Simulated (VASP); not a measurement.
Wanted: the native input for a VASP 6.6.1 run.

| Item | Value |
| --- | --- |
| Task | single point |
| Functional | r2SCAN |
| Potentials or basis | VASP PAW PBE potentials, release 64 (Mn_pv) |
| Cutoff | 520 eV |
| k mesh | 18 × 18 × 18 |
| Occupations | fermi-dirac, width 0.1 eV |
| Spin | no spin polarisation |
| Dipole correction | no |
| Further INCAR settings | ALGO = Normal; EDIFF = 1e-07; NBANDS = 12 |

The system is Mn.

```xyz
1
Lattice="-1.3227 1.3227 1.3227 1.3227 -1.3227 1.3227 1.3227 1.3227 -1.3227" Properties=species:S:1:pos:R:3 pbc="T T T"
Mn    0.0000    0.0000    0.0000
```

This isn't the form of Mn at room conditions, which is a 58-atom cubic cell.

One way to write it, as run:

POSCAR

```
Mn
1.0
   -1.3227084018      1.3227084018      1.3227084018
    1.3227084018     -1.3227084018      1.3227084018
    1.3227084018      1.3227084018     -1.3227084018
Mn
1
Direct
    0.0000000000      0.0000000000      0.0000000000
```

INCAR.step1

```
  PREC = Accurate
  ENCUT = 520
  ISMEAR = -1
  SIGMA = 0.1
  LREAL = F
  LASPH = T
  NELM = 80
  NBANDS = 12
  GGA = PE
  ALGO = Normal
  EDIFF = 1E-4
  LWAVE = T
  LCHARG = F
```

INCAR.step2

```
  PREC = Accurate
  ENCUT = 520
  EDIFF = 1E-7
  ISMEAR = -1
  SIGMA = 0.1
  LREAL = F
  LASPH = T
  NELM = 80
  ALGO = Normal
  ISIF = 2
  LWAVE = F
  LCHARG = T
  METAGGA = R2SCAN
  LMIXTAU = T
  LELF = T
  LVHAR = T
  NBANDS = 12
  ISTART = 1
```

KPOINTS

```
Automatic mesh
0
Gamma
  18 18 18
```

Potentials or basis: VASP PAW PBE potentials, release 64 (Mn_pv).

Run with:

```bash
$ cat potpaw_PBE.64/Mn_pv/POTCAR > POTCAR
$ cp INCAR.step1 INCAR
$ mpirun -np 1 vasp_std > vasp.out
$ cp INCAR.step2 INCAR
$ mpirun -np 1 vasp_std > vasp.out
```

Results of the run:

```json
{"Pressure": "51.7 GPa", "Band gap on the k mesh": "zero (an odd number of electrons rules out a gap without spin polarisation)"}
```

Caveat: the cell stands under pressure; the PAW data sets were made with another functional, which shifts forces and pressure a little; the run has no spin polarisation.

Run time: 89 s on 1 thread of Intel Xeon 8259CL, with other jobs on the host, peak memory 0.14 GiB.
